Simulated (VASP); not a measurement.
## Ni: single point with RPBE

Ni:

```
Ni
1.0
     0.00000    2.58037    2.58037
     2.58037    0.00000    2.58037
     2.58037    2.58037    0.00000
Ni
2
Cartesian
  0.6451 0.6451 0.6451
  4.5156 4.5156 4.5156
```

```yaml
Program: VASP 6.6.1
Task: single point
Functional: RPBE
Potentials_or_basis: VASP PAW PBE potentials, release 64 (Ni)
Cutoff: 520 eV
k_mesh: 11 × 11 × 11
Occupations: fermi-dirac, width 0.1 eV
Spin: no spin polarisation
```

```yaml
Pressure: 0.1 GPa
Band_gap_on_the_k_mesh: zero (band 10 reaches 4.40 eV, above the bottom of band 11 at 4.13 eV)
```

Levels at points of the mesh, in eV from the Fermi level:
| k point | band 7 | band 8 | band 9 | band 10 | band 11 | band 12 | band 13 | band 14 |
| --- | --- | --- | --- | --- | --- | --- | --- | --- |
| (0.00, 0.00, 0.00) | -1.01 | -1.01 | -1.01 | -0.09 | -0.09 | 11.58 | 11.58 | 11.58 |

Wall time 24 s on 1 thread of Intel Xeon 6975P-C, with other jobs on the host, peak memory 0.17 GiB.

Caveat: the PAW data sets were made with another functional, which shifts forces and pressure a little; the run has no spin polarisation. Spin polarisation is off, so any magnetic state and its effect on volume and gap are missing.
